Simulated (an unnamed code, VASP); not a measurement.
# Two plane-wave programs on Zr

File POSCAR:

```
Zr
1.0
    3.2953886421      0.0000000000      0.0000000000
   -1.6476943210      2.8538902793      0.0000000000
    0.0000000000      0.0000000000      5.2479471970
Zr
2
Direct
    0.6666666667      0.3333333333      0.7500000000
    0.3333333333      0.6666666667      0.2500000000
```

The input INCAR.step1:

```
PREC = Accurate
ENCUT = 450
EDIFF = 1E-5
ISMEAR = -1
SIGMA = 0.05
LREAL = F
LASPH = T
NELM = 120
ALGO = Normal
ISIF = 2
LWAVE = T
NBANDS = 19
GGA = PE
GGA_COMPAT = F
KPAR = 8
```

File INCAR.step2:

```
PREC = Accurate
ENCUT = 450
EDIFF = 1E-6
ISMEAR = -1
SIGMA = 0.05
LREAL = F
LASPH = T
NELM = 120
ALGO = Normal
ISIF = 2
LWAVE = F
LCHARG = T
GGA = PE
LHFCALC = T
AEXX = 0.25
HFSCREEN = 0.3
PRECFOCK = Normal
LVHAR = T
NBANDS = 19
ISTART = 1
GGA_COMPAT = F
KPAR = 8
```

File KPOINTS:

```
regular mesh
0
Gamma
  5 5 3
```

The input input.yaml:

```yaml
crystal:
  lattice:
    - [3.2953886421, 0.0, 0.0]
    - [-1.647694321, 2.8538902793, 0.0]
    - [0.0, 0.0, 5.247947197]
  atoms:
    - { symbol: Zr, position: [0.6666666667, 0.3333333333, 0.75] }
    - { symbol: Zr, position: [0.3333333333, 0.6666666667, 0.25] }
hamiltonian:
  xc: { exchange: pbe, correlation: pbe, exx: { coeff: 0.25, omega: 0.3 } }
  pseudopotentials: { kind: paw }
kpoints:
  mp_grid: { grid: [5, 5, 3] }
scf:
  occupations: { method: fermi_dirac, width: 0.05 }
output:
  forces: true
  stress: true
  eigenvalues: true
```

Alike in both runs: task single point; functional PBE-based screened hybrid with a share of 0.25 of exact exchange and HFSCREEN = 0.3; k mesh 5 × 5 × 3; occupations fermi-dirac, width 0.05 eV; no spin polarisation.

|  | VASP | unnamed code |
| --- | --- | --- |
| version | VASP 6.6.1 | unnamed code |
| potentials or method | VASP PAW PBE potentials, release 64 (Zr_sv) | unnamed-code PAW |
| plane-wave cutoff (eV) | 450 | 420 |
| valence electrons in the cell | 24 | 24 |

VASP gave:

```
gap on the k mesh at the Fermi level (eV)                     : none
pressure (GPa)                                                : -4.8
traceless stress, the component that is largest in VASP (GPa) : -1.61
```

Question: Estimate the unnamed code's values.

Answer: gap on the k mesh at the Fermi level (eV): none; pressure (GPa): -4.8; traceless stress, the component that is largest in VASP (GPa): -1.62.

VASP's potentials were made for PBE, not for PBE-based screened hybrid. A gap of «none» marks a metal or a gap that the smearing closes. With one functional, cell and mesh, what is left measures potentials, basis and numerics.

The k mesh is coarse, so the values compare programs but aren't converged.

Cost of the runs:

- unnamed code: 11 s of wall time on 2 threads of an Intel Xeon at 2.6 GHz (Ice Lake), started by `dft run input.yaml --threads 2 --pin off --max-ram 5632MiB --backend cpu --events-out ev --progress --plain --runs-dir out`.

Each time is that of a single run on a shared host, so it is rough. A time includes anything else that the run computed. The unnamed code was a development build.
